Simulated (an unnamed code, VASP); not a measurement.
**One calculation of Ru5C, two programs**

```
CELL_PARAMETERS angstrom
2.67406 0.00000 0.00000
-1.33703 2.31580 0.00000
0.00000 0.00000 25.39992
ATOMIC_POSITIONS crystal
Ru 0.66667 0.33333 0.15748
Ru 0.33333 0.66667 0.24068
Ru 0.66667 0.33333 0.32402
Ru 0.33333 0.66667 0.40785
Ru 0.66667 0.33333 0.48819
C 0.16667 0.33333 0.59724
```

Alike in both runs: task single point; functional LDA; k mesh 12 × 12 × 1; occupations gaussian, width 0.1 eV; collinear spin.

```csv
,VASP,unnamed code
version,VASP 6.6.1,unnamed code
potentials or method,"VASP PAW LDA potentials, release 64 (Ru_pv, C)","scalar-relativistic, plane waves, PAW"
plane-wave cutoff (eV),520,420
valence electrons in the cell,74,84
```

```csv
,VASP,unnamed code,unnamed code less VASP
gap on the k mesh at the Fermi level (eV),none,none,-
rms of the force components (eV/Å),0.560,0.557,-0.0032
net moment per atom (μB),0.00,0.00,0.000
"work function, face that differs most (eV)",5.46,5.46,+0.003
```

The unnamed code warns that its potentials were made for another functional, while VASP's fit it. LDA's correlation is that of Perdew and Zunger in VASP and of Perdew and Wang (1992) in the unnamed code. Atom by atom the forces differ by 0.019 eV/Å (rms over components). A gap of «none» marks a metal or a gap that the smearing closes. VASP's potentials hold 74 valence electrons a cell and the unnamed code's 84, so a difference there can come from the potentials and not from the codes. The unnamed code's warnings: seeded moment not kept.

Time and hardware:

|  | VASP | unnamed code |
| --- | --- | --- |
| wall time | not given | 41 s |
| run on | 4 cores (one MPI rank each) | 2 threads |
| processor | virtual AMD Turin | Intel Xeon Platinum 8488C (Sapphire Rapids) |
| launch command | `mpirun -np 4 vasp_std > vasp.out` | `dft run input.yaml --threads 2 --pin off --max-ram 6144MiB --backend cpu --events-out ev --progress --plain --runs-dir out` |

Each run was timed once on a shared host, so it is rough. A time includes anything else that the run computed. The unnamed code was a development build. These times show the scale of the cost.
